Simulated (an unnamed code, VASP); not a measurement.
AlGa3N4 in VASP and in the unnamed code

```
CELL_PARAMETERS angstrom
4.55955 -0.15494 -0.15494
-0.15494 4.55955 -0.15494
-0.15494 -0.15494 4.55955
ATOMIC_POSITIONS crystal
Al 0.00000 0.00000 0.00000
Ga 0.50000 0.50000 0.00000
Ga 0.50000 0.00000 0.50000
Ga 0.00000 0.50000 0.50000
N 0.75481 0.75481 0.24519
N 0.75481 0.24519 0.75481
N 0.24519 0.75481 0.75481
N 0.24519 0.24519 0.24519
```

Change from the starting cell: equal engineering shear yz, xz and xy -0.0700, equal normal strain along x, y and z +0.0300.

Alike in both runs: task single point; functional LDA; k mesh 6 × 6 × 6; occupations gaussian, width 0.05 eV; no spin polarisation.

```csv
,VASP,unnamed code
version,VASP 6.6.1,unnamed code
potentials or method,"VASP PAW LDA potentials, release 64 (Al, Ga_d, N), cutoff 520 eV","scalar-relativistic, plane waves, PAW"
valence electrons in the cell,62,62
```

|  | VASP | unnamed code | unnamed code less VASP |
| --- | --- | --- | --- |
| gap on the k mesh at the Fermi level (eV) | 1.61 | 1.61 | -0.003 |
| least direct gap on the mesh (eV) | 1.61 | 1.61 | -0.003 |
| pressure (GPa) | -11.0 | -11.7 | -0.70 |
| traceless stress, the component that is largest in VASP (GPa) | 12.61 | 12.40 | -0.204 |
| rms of the force components (eV/Å) | 0.649 | 0.623 | -0.0259 |

LDA's correlation is that of Perdew and Zunger in VASP and of Perdew and Wang (1992) in the unnamed code. Atom by atom the forces differ by 0.028 eV/Å (rms over components).

Run times:

|  | VASP | unnamed code |
| --- | --- | --- |
| wall time | not given | 7.6 s |
| run on | 1 core | 2 threads |
| processor | Intel Xeon 6975P-C (Granite Rapids) | Arm Neoverse V2 |
| launch command | `mpirun -np 1 vasp_std > vasp.out` | `dft run input.yaml --threads 2 --pin off --max-ram 4096MiB --backend cpu --events-out ev --progress --plain --runs-dir out` |

Each run was timed once on a host shared with other jobs, which can slow it. A run may also have computed things that aren't shown. The unnamed code was a development build. These times show the scale of the cost.
